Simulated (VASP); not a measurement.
# NaTe2 (Fm-3m) in VASP: a series of runs

The runs below take NaTe2 through single point, relaxation of cell and atoms, with PBE.

Everything below comes from runs of VASP 6.6.1. Logs are shortened: lines on timing, memory, paths and dates and some standing lists are left out, and cuts for length are marked.

## 1. The cell of the first run

The structure is cubic, space group Fm-3m (No. 225). Conventional cell: a = 7.224 Å, b = 7.224 Å, c = 7.224 Å, α = 90.00°, β = 90.00°, γ = 90.00°. Na (site symmetry m-3m) has 8 Te at 3.13 Å within 4.1 Å. Te (site symmetry -43m) has 4 Na at 3.13 Å and 6 Te at 3.61 Å within 4.1 Å.

The cell was generated, and may not be a known phase.

## 2. Single point, PBE

File INCAR:

```
SYSTEM = NaTe2
PREC = Accurate
ENCUT = 520
EDIFF = 1E-6
ISMEAR = 0
SIGMA = 0.1
LREAL = .FALSE.
LASPH = .TRUE.
NELM = 80
ALGO = Normal
ISIF = 2
LWAVE = .FALSE.
LCHARG = .FALSE.
GGA = PE
NBANDS = 16
```

File KPOINTS:

```
Automatic mesh
0
G
  4 4 4
  0 0 0
```

File POSCAR:

```
NaTe2
1.0
    0.0000000000      3.6120269104      3.6120269104
    3.6120269104      0.0000000000      3.6120269104
    3.6120269104      3.6120269104      0.0000000000
Na Te
1 2
Direct
    0.0000000000      0.0000000000      0.0000000000
    0.2500000000      0.2500000000      0.2500000000
    0.7500000000      0.7500000000      0.7500000000
```

Potentials or basis: VASP PAW PBE potentials, release 64 (Na_pv, Te).

The run is started by

```console
$ cat potpaw_PBE.64/Na_pv/POTCAR potpaw_PBE.64/Te/POTCAR > POTCAR
$ mpirun -np 1 vasp_std > vasp.out
```

OUTCAR:

```text
SYSTEM = NaTe2
   PREC = Accurate
   ENCUT = 520
   EDIFF = 1E-6
   ISMEAR = 0
   LREAL = .FALSE.
   LASPH = .TRUE.
   NELM = 80
   ISIF = 2
   GGA = PE

 ion  position               nearest neighbor table
   1  0.000  0.000  0.000-   3 3.13   3 3.13   3 3.13   2 3.13   2 3.13   2 3.13   3 3.13   2 3.13

   2  0.250  0.250  0.250-   1 3.13   1 3.13   1 3.13   1 3.13   3 3.61   3 3.61   3 3.61   3 3.61
                             3 3.61   3 3.61
   3  0.750  0.750  0.750-   1 3.13   1 3.13   1 3.13   1 3.13   2 3.61   2 3.61   2 3.61   2 3.61
                             2 3.61   2 3.61

  LATTYP: Found a face centered cubic cell.
 ALAT       =     7.2240538208

  Lattice vectors:

 A1 = (   0.0000000000,   3.6120269104,   3.6120269104)
 A2 = (   3.6120269104,   0.0000000000,   3.6120269104)
 A3 = (   3.6120269104,   3.6120269104,   0.0000000000)

Analysis of symmetry for initial positions (statically):
=====================================================================
 Subroutine PRICEL returns:
 Original cell was already a primitive cell.

 Routine SETGRP: Setting up the symmetry group for a
 face centered cubic supercell.

 Subroutine GETGRP returns: Found 48 space group operations
 (whereof 48 operations were pure point group operations)
 out of a pool of 48 trial point group operations.

The static configuration has the point symmetry O_h .

Analysis of symmetry for dynamics (positions and initial velocities):
=====================================================================
 Subroutine PRICEL returns:
 Original cell was already a primitive cell.

 Routine SETGRP: Setting up the symmetry group for a
 face centered cubic supercell.

 Subroutine GETGRP returns: Found 48 space group operations
 (whereof 48 operations were pure point group operations)
 out of a pool of 48 trial point group operations.

The dynamic configuration has the point symmetry O_h .

 Subroutine INISYM returns: Found 48 space group operations
 (whereof 48 operations are pure point group operations),
 and found     1 'primitive' translations

----------------------------------------------------------------------------------------

                                     Primitive cell

  volume of cell :      94.2503

  direct lattice vectors                    reciprocal lattice vectors
     0.000000000  3.612026910  3.612026910    -0.138426433  0.138426433  0.138426433
     3.612026910  0.000000000  3.612026910     0.138426433 -0.138426433  0.138426433
     3.612026910  3.612026910  0.000000000     0.138426433  0.138426433 -0.138426433

  length of vectors
     5.108177444  5.108177444  5.108177444     0.239761615  0.239761615  0.239761615

  position of ions in fractional coordinates (direct lattice)
     0.000000000  0.000000000  0.000000000
     0.250000000  0.250000000  0.250000000
     0.750000000  0.750000000  0.750000000

  ion indices of the primitive-cell ions
   primitive index   ion index
                 1           1
                 2           2
                 3           3

----------------------------------------------------------------------------------------

 KPOINTS: Automatic mesh

Automatic generation of k-mesh.
 Grid dimensions read from file:
 generate k-points for:    4    4    4

 Generating k-lattice:

  Cartesian coordinates                     Fractional coordinates (reciprocal lattice)
    -0.034606608  0.034606608  0.034606608     0.250000000  0.000000000  0.000000000
     0.034606608 -0.034606608  0.034606608     0.000000000  0.250000000  0.000000000
     0.034606608  0.034606608 -0.034606608     0.000000000  0.000000000  0.250000000

  Length of vectors
     0.059940404  0.059940404  0.059940404

  Shift w.r.t. Gamma in fractional coordinates (k-lattice)
     0.000000000  0.000000000  0.000000000

 Subroutine IBZKPT returns following result:
 ===========================================

 Found      8 irreducible k-points:

 Following reciprocal coordinates:
            Coordinates               Weight
  0.000000  0.000000  0.000000      1.000000
  0.250000  0.000000  0.000000      8.000000
  0.500000  0.000000  0.000000      4.000000
  0.250000  0.250000  0.000000      6.000000
  0.500000  0.250000  0.000000     24.000000
 -0.250000  0.250000  0.000000     12.000000
  0.500000  0.500000  0.000000      3.000000
 -0.250000  0.500000  0.250000      6.000000
   k-points           NKPTS =      8   k-points in BZ     NKDIM =      8   number of bands    NBANDS=     16
   number of dos      NEDOS =    301   number of ions     NIONS =      3
   total plane-waves  NPLWV =  64000
   dimension x,y,z NGX =    40 NGY =   40 NGZ =   40
   dimension x,y,z NGXF=    80 NGYF=   80 NGZF=   80
   ions per type =               1   2
   NGX,Y,Z   is equivalent  to a cutoff of  13.02, 13.02, 13.02 a.u.
   NGXF,Y,Z  is equivalent  to a cutoff of  26.04, 26.04, 26.04 a.u.
 SYSTEM =  NaTe2
   PREC   = accura    normal or accurate (medium, high low for compatibility)
   ISTART =      0    job   : 0-new  1-cont  2-samecut
   ICHARG =      2    charge: 1-file 2-atom 10-const
   ISPIN  =      1    spin polarized calculation?
   LNONCOLLINEAR =      F non collinear calculations
   LSORBIT =      F    spin-orbit coupling
   LASPH  =      T    aspherical Exc in radial PAW
   ENCUT  =  520.0 eV  38.22 Ry    6.18 a.u.   9.50  9.50  9.50*2*pi/ulx,y,z
   NELM   =     80;   NELMIN=  2; NELMDL= -5     # of ELM steps
   EDIFF  = 0.1E-05   stopping-criterion for ELM
   LREAL  =      F    real-space projection
   EDIFFG = 0.1E-04   stopping-criterion for IOM
   NSW    =      0    number of steps for IOM
   IBRION =     -1    ionic relax: 0-MD 1-quasi-New 2-CG
   NFREE  =      0    steps in history (QN), initial steepest desc. (CG)
   ISIF   =      2    stress and relaxation
   ISYM   =      2    0-nonsym 1-usesym 2-fastsym
   POTIM  = 0.5000    time-step for ionic-motion
   TEBEG  =    0.0;   TEEND  =   0.0 temperature during run
   PSTRESS=    0.0 pullay stress
   NELECT =      19.0000    total number of electrons
   NUPDOWN=      -1.0000    fix difference up-down
   EMIN   =  10.00;   EMAX   =-10.00  energy-range for DOS
   EFERMI =   0.00;   METHOD = LEGACY
   ISMEAR =     0;   SIGMA  =   0.10  broadening in eV -4-tet -1-fermi 0-gaus
   EFERMI_NEDOS =   21; number of points for ismear=-14 and -15
   IALGO  =     38    algorithm
   IMIX   =      4    mixing-type and parameters
     AMIX     =   0.40;   BMIX     =  1.00
     AMIX_MAG =   1.60;   BMIX_MAG =  1.00
  volume/ion in A,a.u.               =      31.42       212.01
  Fermi-wavevector in a.u.,A,eV,Ry     =   0.959913  1.813972 12.536848  0.921432
  Thomas-Fermi vector in A             =   2.089151
   LORBIT       =      0    0 simple, 1 ext, 2 COOP (PROOUT), +10 PAW based schemes
   GGA     = PE    functional components
   LHFCALC =     F    Hartree Fock is set to
   AEXX    =    0.0000 exact exchange contribution
   IVDW    =     0    specifies the selected vdW correction
   LEPSILON=     F    determine dielectric tensor
   LRPA    =     F    only Hartree local field effects (RPA)
 non-spin polarized calculation
 Gauss-broadening in eV      SIGMA  =   0.10
  energy-cutoff  :      520.00
  volume of cell :       94.25
 maximum number of plane-waves:      2637
 NGX is ok and might be reduce to    40

 number of electron      18.9999992 magnetization

 Free energy of the ion-electron system (eV)
  ---------------------------------------------------
  ext. energy  EPLUGINS =         0.00000000
  ---------------------------------------------------
  free energy    TOTEN  =        -8.06219694 eV

  energy without entropy =       -8.02362457  energy(sigma->0) =       -8.04291076

 E-fermi :   3.9579     XC(G=0):  -8.5813

 val. band max:        3.9274320824   @ k =   0.5000   0.2500   0.0000
 cond. band min:       3.9882979643   @ k =   0.5000   0.2500   0.0000
 fundamental gap:      0.0608658819
 Fermi energy:         3.9578645280

 k-point     1 :       0.0000    0.0000    0.0000
  band No.  band energies     occupation
      1     -19.6411      2.00000
      2     -19.6411      2.00000
      3     -19.6411      2.00000
      4      -7.8595      2.00000
      5      -5.2441      2.00000
      6       1.5311      2.00000
[... 8 lines left out ...]
     15       8.4485      0.00000
     16       9.3841      0.00000

 k-point     2 :       0.2500    0.0000    0.0000
  band No.  band energies     occupation
      1     -19.6428      2.00000
      2     -19.6413      2.00000
      3     -19.6413      2.00000
      4      -7.5307      2.00000
      5      -5.7042      2.00000
      6       1.6678      2.00000
[... 8 lines left out ...]
     15      10.2102      0.00000
     16      10.9838      0.00000

 k-point     3 :       0.5000    0.0000    0.0000
  band No.  band energies     occupation
      1     -19.6446      2.00000
      2     -19.6416      2.00000
      3     -19.6416      2.00000
      4      -6.6952      2.00000
      5      -6.6607      2.00000
      6       2.0112      2.00000
[... 8 lines left out ...]
     15      11.1169      0.00000
     16      11.1896      0.00000

 k-point     4 :       0.2500    0.2500    0.0000
  band No.  band energies     occupation
      1     -19.6430      2.00000
      2     -19.6416      2.00000
      3     -19.6416      2.00000
      4      -7.4536      2.00000
      5      -5.7219      2.00000
      6       1.0583      2.00000
[... 8 lines left out ...]
     15       9.9775      0.00000
     16       9.9775      0.00000

 k-point     5 :       0.5000    0.2500    0.0000
  band No.  band energies     occupation
      1     -19.6441      2.00000
      2     -19.6424      2.00000
      3     -19.6419      2.00000
      4      -6.8972      2.00000
      5      -6.3006      2.00000
      6       0.3501      2.00000
[... 8 lines left out ...]
     15      11.7037      0.00000
     16      11.8914      0.00000

 k-point     6 :      -0.2500    0.2500    0.0000
  band No.  band energies     occupation
      1     -19.6436      2.00000
      2     -19.6426      2.00000
      3     -19.6416      2.00000
      4      -7.0622      2.00000
      5      -6.1920      2.00000
      6       0.4990      2.00000
[... 8 lines left out ...]
     15      10.4502      0.00000
     16      11.6151      0.00000

 k-point     7 :       0.5000    0.5000    0.0000
  band No.  band energies     occupation
      1     -19.6448      2.00000
      2     -19.6422      2.00000
      3     -19.6421      2.00000
      4      -6.9348      2.00000
      5      -6.1010      2.00000
      6      -0.3874      2.00000
[... 8 lines left out ...]
     15      12.2916      0.00000
     16      12.6452      0.00000

 k-point     8 :      -0.2500    0.5000    0.2500
  band No.  band energies     occupation
      1     -19.6435      2.00000
      2     -19.6435      2.00000
      3     -19.6422      2.00000
      4      -6.5654      2.00000
      5      -6.5654      2.00000
      6      -0.0134      2.00000
[... 8 lines left out ...]
     15      11.2797      0.00000
     16      13.3509      0.00000

------------------------ aborting loop because EDIFF is reached ----------------------------------------

  FORCE on cell =-STRESS in cart. coord.  units (eV):
  Direction    XX          YY          ZZ          XY          YZ          ZX
  --------------------------------------------------------------------------------------
  -------------------------------------------------------------------------------------
  Total        0.0458666      0.0458666      0.0458666      0.0000000      0.0000000     -0.0000000
  in kB        0.7796936      0.7796936      0.7796936      0.0000000      0.0000000     -0.0000000
  external PRESSURE =       0.7796936 kB  Pullay stress =       0.0000000 kB

 VOLUME and BASIS-vectors are now :
 -----------------------------------------------------------------------------
  energy-cutoff  :      520.00
  volume of cell :       94.25
      direct lattice vectors                 reciprocal lattice vectors
     0.000000000  3.612026910  3.612026910    -0.138426433  0.138426433  0.138426433
     3.612026910  0.000000000  3.612026910     0.138426433 -0.138426433  0.138426433
     3.612026910  3.612026910  0.000000000     0.138426433  0.138426433 -0.138426433

 POSITION                                       TOTAL-FORCE (eV/Angst)
 -----------------------------------------------------------------------------------
      0.00000      0.00000      0.00000         0.000000     -0.000000      0.000000
      1.80601      1.80601      1.80601        -0.000000     -0.000000     -0.000000
      5.41804      5.41804      5.41804         0.000000      0.000000      0.000000
 -----------------------------------------------------------------------------------
    total drift:                               -0.000000      0.000000      0.000000

  FREE ENERGIE OF THE ION-ELECTRON SYSTEM (eV)
  ---------------------------------------------------
  free  energy   TOTEN  =        -8.0621969356 eV

  energy  without entropy=       -8.0236245746  energy(sigma->0) =       -8.04291076
```

Run time: 9 s. Hardware: 1 thread of Intel Xeon 8481C, shared host; peak memory 0.24 GiB.

Results:

* Free energy: -8.0622 eV
* Pressure: 0.1 GPa
* Band gap on the k mesh: zero (an odd number of electrons rules out a gap without spin polarisation)

Caveat: the k points lie up to 0.38 Å⁻¹ apart, too coarse for converged energies and pressures of a metal; spin-orbit coupling is left out, which moves the levels of the heavy elements; an odd number of electrons without spin polarisation forces a metal; a magnetic or distorted state may lie lower.

## 3. Single point, PBE

This run uses another cell than the first one, of 31.19 Å³/atom.

File INCAR:

```
PREC = Accurate
ENCUT = 520
EDIFF = 1E-7
ISMEAR = 0
SIGMA = 0.1
LREAL = F
LASPH = T
NELM = 60
ALGO = Normal
ISIF = 2
LWAVE = F
LCHARG = F
GGA = PE
NBANDS = 16
```

File KPOINTS:

```
Automatic mesh
0
Gamma
  12 12 12
```

File POSCAR:

```
NaTe2
1.0
    0.0000000000      3.6033952686      3.6033952686
    3.6033952686      0.0000000000      3.6033952686
    3.6033952686      3.6033952686      0.0000000000
Na Te
1 2
Direct
    0.0000000000      0.0000000000      0.0000000000
    0.2500000000      0.2500000000      0.2500000000
    0.7500000000      0.7500000000      0.7500000000
```

Potentials or basis: VASP PAW PBE potentials, release 64 (Na_pv, Te).

The run is started by

```console
$ cat potpaw_PBE.64/Na_pv/POTCAR potpaw_PBE.64/Te/POTCAR > POTCAR
$ mpirun -np 1 vasp_std > vasp.out
```

Wall time 59 s (1 thread of Intel Xeon 8481C, shared host); peak memory 0.3 GiB.

The run converged. Its results:

```yaml
Free_energy: -8.1490 eV
Pressure: 0.0 GPa
Band_gap_on_the_k_mesh: zero (an odd number of electrons rules out a gap without spin polarisation)
```

Levels at points of the mesh, in eV from the Fermi level:
```csv
k point,band 7,band 8,band 9,band 10,band 11,band 12
"(0.00, 0.00, 0.00)",-2.45,-2.45,0.28,0.28,0.28,4.23
"(0.50, 0.00, 0.00)",-1.69,-1.66,-1.66,-1.62,-1.62,6.32
"(0.50, 0.50, 0.00)",-3.31,-3.31,1.00,1.00,1.74,2.68
```

Caveat: spin-orbit coupling is left out, which moves the levels of the heavy elements; an odd number of electrons without spin polarisation forces a metal; a magnetic or distorted state may lie lower.

## 4. Relaxation of cell and atoms, PBE

File INCAR:

```
PREC = Accurate ; ENCUT = 600
EDIFF = 1E-6 ; ISMEAR = 0
SIGMA = 0.1 ; LREAL = F
LASPH = T ; NELM = 100
ALGO = Normal ; ISIF = 3
LWAVE = F ; LCHARG = F
GGA = PE ; IBRION = 2
NSW = 100 ; EDIFFG = -0.01
```

KPOINTS is that of step 3.

File POSCAR:

```
NaTe2
1.0
    0.0000000000      3.6120269104      3.6120269104
    3.6120269104      0.0000000000      3.6120269104
    3.6120269104      3.6120269104      0.0000000000
Na Te
1 2
Direct
    0.0000000000      0.0000000000      0.0000000000
    0.2500000000      0.2500000000      0.2500000000
    0.7500000000      0.7500000000      0.7500000000
```

The run is started by

```console
$ cat potpaw_PBE.64/Na_pv/POTCAR potpaw_PBE.64/Te/POTCAR > POTCAR
$ mpirun -np 1 vasp_std > vasp.out
```

It took 2.9 min on 1 thread of Intel Xeon 8481C, shared host; peak memory 0.33 GiB.

Results (log left out):

```
Free energy                           : -8.1490 eV
Relaxed volume                        : 31.19 Å³/atom
Relaxed cell                          : a = 5.096 Å, b = 5.096 Å, c = 5.096 Å, α = 60.00°, β = 60.00°, γ = 60.00°
Space group after relaxing (to 0.1 Å) : Fm-3m (No. 225)
Energy gained by relaxing             : 0.2 meV/atom
Ionic steps                           : 2
Pressure after relaxing               : 0.0 GPa
Band gap on the k mesh                : zero (an odd number of electrons rules out a gap without spin polarisation)
```

Step by step:
```tsv
step	energy change (eV)	largest force (eV/Å)	pressure (GPa)	volume (Å³)
1	0.0000	0.0000	-0.25	94.25
2	-0.0006	0.0000	-0.04	93.58
```

Final structure:
```
Na Te
1.0
     0.00000    3.60348    3.60348
     3.60348    0.00000    3.60348
     3.60348    3.60348    0.00000
Na Te
1 2
Direct
  0.00000 0.00000 0.00000
  0.25000 0.25000 0.25000
  0.75000 0.75000 0.75000
```

Levels at points of the mesh, in eV from the Fermi level:
| k point | band 6 | band 7 | band 8 | band 9 | band 10 | band 11 | band 12 | band 13 |
| --- | --- | --- | --- | --- | --- | --- | --- | --- |
| (0.00, 0.00, 0.00) | -2.45 | -2.45 | -2.45 | 0.28 | 0.28 | 0.28 | 4.23 | 4.23 |
| (0.50, 0.00, 0.00) | -1.96 | -1.69 | -1.66 | -1.66 | -1.62 | -1.62 | 6.32 | 6.46 |
| (0.50, 0.50, 0.00) | -4.38 | -3.31 | -3.31 | 1.00 | 1.00 | 1.74 | 2.68 | 6.59 |

Caveat: spin-orbit coupling is left out, which moves the levels of the heavy elements; an odd number of electrons without spin polarisation forces a metal; a magnetic or distorted state may lie lower.

## 5. Summary

```csv
task,cell,k mesh,cutoff (eV),gap on the mesh (eV),pressure (GPa)
single point,"a = 5.108 Å, angles 60.0°, 3 atoms",4 × 4 × 4,520,none,0.1
single point,"a = 5.096 Å, angles 60.0°, 3 atoms",12 × 12 × 12,520,none,0.0
relaxation of cell and atoms,"relaxed from a = 5.108 Å, angles 60.0°, 3 atoms",12 × 12 × 12,600,none,0.0
```

Alike in all rows: level PBE; potentials or basis VASP PAW PBE potentials, release 64 (Na_pv, Te); no spin polarisation; smearing gaussian 0.1 eV.

Caveats: some runs use coarse meshes; spin-orbit coupling is left out, which moves the levels of the heavy elements; an odd number of electrons without spin polarisation forces a metal; a magnetic or distorted state may lie lower.

Total energies depend on the potentials used, so only differences within one code and one set of settings carry meaning.

The gap in the log of VASP goes by the Fermi energy; the results here count the filled bands.